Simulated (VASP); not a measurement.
# SiC: single point with r2SCAN+rVV10

SiC:

```xyz
2
Lattice="0.0000 1.8646 1.8646 1.8646 0.0000 1.8646 1.8646 1.8646 0.0000" Properties=species:S:1:pos:R:3 pbc="T T T"
Si    0.0000    0.0000    0.0000
C     0.9323    0.9323    0.9323
```

```json
{
  "Program": "VASP 6.6.1",
  "Task": "single point",
  "Functional": "r2SCAN",
  "Dispersion": "rVV10",
  "Potentials or basis": "VASP PAW PBE potentials, release 64 (Si, C)",
  "Cutoff": "660 eV",
  "k mesh": "16 × 16 × 16",
  "Occupations": "gaussian, width 0.02 eV",
  "Spin": "no spin polarisation"
}
```

```yaml
Pressure: 248.8 GPa
Band_gap_on_the_k_mesh: 1.24 eV (least direct gap 5.43 eV)
```

Levels at points of the mesh, in eV from the valence-band top:
| k point | band 1 | band 2 | band 3 | band 4 | band 5 | band 6 | band 7 | band 8 | band 9 |
| --- | --- | --- | --- | --- | --- | --- | --- | --- | --- |
| (0.00, 0.00, 0.00) | -20.38 | -0.02 | -0.02 | -0.02 | 12.24 | 12.24 | 12.24 | 13.05 | 18.59 |
| (0.50, 0.00, 0.00) | -14.64 | -11.83 | -1.12 | -1.12 | 10.09 | 10.09 | 11.07 | 13.94 | 24.22 |
| (0.50, 0.50, 0.00) | -12.62 | -9.96 | -4.19 | -4.19 | 1.24 | 7.12 | 21.55 | 21.55 | 24.32 |

Wall time 88 s on 1 thread of Intel(R) Xeon(R) Processor (Emerald Rapids), with other jobs on the host, peak memory 0.23 GiB.

Caveat: the cell stands under pressure; the PAW data sets were made with another functional, which shifts forces and pressure a little. A k mesh can miss the band edges.
